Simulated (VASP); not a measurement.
Be3CdO4, 8 atoms in the cell. It takes space group P6/mmm (No. 191, hexagonal). Conventional cell: a = 4.334 Å, b = 4.334 Å, c = 5.181 Å, α = 90.00°, β = 90.00°, γ = 120.00°. Within 2.2 Å of Be (site symmetry mmm) lie 4 O at 1.68 Å and 4 Be at 2.17 Å. Cd (site symmetry 6/mmm) has 12 O at 2.90 Å and 12 Be at 3.38 Å within 3.8 Å. O (site symmetry 3m) has 3 Be at 1.68 Å and 1 O at 2.25 Å within 2.3 Å. The cell was generated, and may not be a known phase.

```yaml
Program: VASP 6.6.1
Task: single point
Functional: PBE
Potentials_or_basis: VASP PAW PBE potentials, release 64 (Be, Cd, O)
Cutoff: 600 eV
k_mesh: 3 × 3 × 2
Occupations: gaussian, width 0.15 eV
Spin: no spin polarisation
Dipole_correction: no
Further_INCAR_settings: ALGO = Normal; EDIFF = 1e-06; NBANDS = 31
```

Potentials or basis: VASP PAW PBE potentials, release 64 (Be, Cd, O).

Command:

```sh
$ cat potpaw_PBE.64/Be/POTCAR potpaw_PBE.64/Cd/POTCAR potpaw_PBE.64/O/POTCAR > POTCAR
$ mpirun -np 1 vasp_std > vasp.out
```

Hardware: 1 thread of Intel Xeon 8481C (shared host).

Q: Estimate the wall time of this run.

A: It took 44 s on 1 thread of Intel Xeon 8481C, with other jobs on the host, peak memory 0.22 GiB. Counts: scf iterations 14, k points 6.
